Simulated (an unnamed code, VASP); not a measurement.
# Na4CoSi: VASP beside the unnamed code

```
Na Co Si
1.0
     0.00000    4.05687    4.05687
     4.05687    0.00000    4.05687
     4.05687    4.05687    0.00000
Na Co Si
4 1 1
Direct
  0.12561 0.62480 0.62480
  0.62480 0.62480 0.62480
  0.62480 0.12561 0.62480
  0.62480 0.62480 0.12561
  0.00000 0.00000 0.00000
  0.25000 0.25000 0.25000
```

Alike in both runs: functional PBE; k mesh 8 × 8 × 8; occupations gaussian, width 0.1 eV; collinear spin.

The unnamed code relaxed the structure, and its values are those at the end. VASP's run is a single point on that final structure, the one shown.

|  | VASP | unnamed code |
| --- | --- | --- |
| version | VASP 6.6.1 | unnamed code |
| potentials or method | VASP PAW PBE potentials, release 64 (Na_pv, Co, Si) | scalar-relativistic, plane waves, PAW |
| plane-wave cutoff (eV) | 520 | 420 |
| valence electrons in the cell | 41 | 57 |

|  | VASP | unnamed code | unnamed code less VASP |
| --- | --- | --- | --- |
| gap on the k mesh at the Fermi level (eV) | none | none | - |
| pressure (GPa) | 0.0 | 0.0 | 0.00 |
| net moment per atom (μB) | 0.32 | 0.33 | +0.006 |
| size of the moment on the site where the two differ most (μB) | 1.89 | 1.97 | +0.076 |

Site moments also hang on the region over which each program counts them. A gap of «none» marks a metal or a gap that the smearing closes. The functional is the same, so the differences come from potentials, cutoffs and numerics. VASP's potentials hold 41 valence electrons a cell and the unnamed code's 57, so a difference there can come from the potentials and not from the codes.

Time and hardware:

|  | VASP | unnamed code |
| --- | --- | --- |
| wall time | not given | 24 s |
| run on | 1 core | 1 thread |
| processor | AMD EPYC 9R45 (Zen 5) | AMD EPYC 9R45 (Zen 5) |
| launch command | `mpirun -np 1 vasp_std > vasp.out` | `dft run input.yaml --threads 1 --pin off --max-ram 2560MiB --backend cpu --events-out ev --progress --plain --runs-dir out` |

Each run was timed once on a shared host, so it is rough. The unnamed code's time covers its whole relaxation, of 3 steps. The unnamed code was a development build.
